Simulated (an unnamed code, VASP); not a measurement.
Co in VASP and in the unnamed code

```
CELL_PARAMETERS angstrom
0.00000 2.39693 2.39693
2.39693 0.00000 2.39693
2.39693 2.39693 0.00000
ATOMIC_POSITIONS crystal
Co 0.12500 0.12500 0.12500
Co 0.87500 0.87500 0.87500
```

Alike in both runs: functional LDA; k mesh 11 × 11 × 11; occupations fermi-dirac, width 0.1 eV; no spin polarisation.

The unnamed code relaxed the structure, and its values are those at the end. VASP's run is a single point on that final structure, the one shown.

|  | VASP | unnamed code |
| --- | --- | --- |
| version | VASP 6.6.1 | unnamed code |
| potentials or method | VASP PAW LDA potentials, release 64 (Co_sv), cutoff 600 eV | plane waves (420 eV) with PAW, scalar-relativistic |
| valence electrons in the cell | 34 | 34 |

|  | VASP | unnamed code | unnamed code less VASP |
| --- | --- | --- | --- |
| pressure (GPa) | -2.7 | 0.0 | +2.74 |

LDA's correlation is that of Perdew and Zunger in VASP and of Perdew and Wang (1992) in the unnamed code.

Cost of the runs:

- unnamed code: 6.4 s of wall time on 2 threads of an Arm Neoverse V2, started by `dft run input.yaml --threads 2 --pin off --max-ram 5120MiB --backend cpu --events-out ev --progress --plain --runs-dir out`.

Each time is that of a single run on a host shared with other jobs, which can slow it. The unnamed code's time covers its whole relaxation, of 7 steps. The unnamed code was a development build. These times show the scale of the cost.
